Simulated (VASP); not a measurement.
Write the native input for VASP 6.6.1 that does the following.

- Task: single point
- Functional: PBE
- Dispersion: D3(BJ)
- Potentials or basis: VASP PAW PBE potentials, release 64 (Cd, Te)
- Cutoff: 400 eV
- k mesh: 6 × 6 × 1
- Occupations: gaussian, width 0.05 eV
- Spin: no spin polarisation
- Dipole correction: yes
- Further INCAR settings: ALGO = Normal; EDIFF = 1e-06; NBANDS = 26; NELMDL = -8

The structure of CdTe lies in POSCAR:

```
CdTe
1.0
    4.6795456518      0.0000000000      0.0000000000
   -2.3397728259      4.0526054126      0.0000000000
    0.0000000000      0.0000000000     18.5599104577
Cd Te
2 2
Direct
    0.3333333333      0.6666666667      0.2710118263
    0.2222222222      1.1111111111      0.5258597815
    0.6666666667      0.3333333333      0.2424580663
    0.5555555556      0.7777777778      0.4973060215
```

This cell differs from its parent crystal: layers slid over each other.

One way to write it, as run:

INCAR

```
SYSTEM = CdTe
ALGO     = Normal         ! electronic algorithm
DIPOL    = 0.5 0.5 0.384
EDIFF    = 1E-6           ! SCF threshold, eV
ENCUT    = 400            ! plane-wave cutoff, eV
GGA      = PE             ! functional
GGA_COMPAT= .False.      
IDIPOL   = 3            
ISIF     = 2              ! what is computed and relaxed
ISMEAR   = 0              ! smearing method
IVDW     = 12             ! dispersion correction
LASPH    = .True.         ! aspherical terms in the spheres
LCHARG   = .False.        ! write CHGCAR
LDIPOL   = .True.       
LREAL    = .False.        ! projectors in reciprocal space
LWAVE    = .False.        ! write WAVECAR
NBANDS   = 26             ! bands
NELM     = 120            ! most SCF steps
NELMDL   = -8           
PREC     = Accurate       ! precision mode
SIGMA    = 0.05           ! smearing width, eV
```

KPOINTS

```
k-points
0
Gamma
  6 6 1
  0 0 0
```

Potentials or basis: VASP PAW PBE potentials, release 64 (Cd, Te).

Launch:

```console
$ cat potpaw_PBE.64/Cd/POTCAR potpaw_PBE.64/Te/POTCAR > POTCAR
$ mpirun -np 1 vasp_std > vasp.out
```

It gave:

```
Largest force              : 0.143 eV/Å
Band gap on the k mesh     : 0.42 eV
Dispersion energy per atom : -0.195 eV
```

Caveat: the cell differs from its parent crystal (layers slid over each other); semilocal functionals underestimate gaps, and a narrow one can read as zero; spin-orbit coupling is left out, which moves the levels of the heavy elements.

Run time: 3.1 min on 1 thread of Intel Xeon 8481C (shared host), peak memory 0.38 GiB.
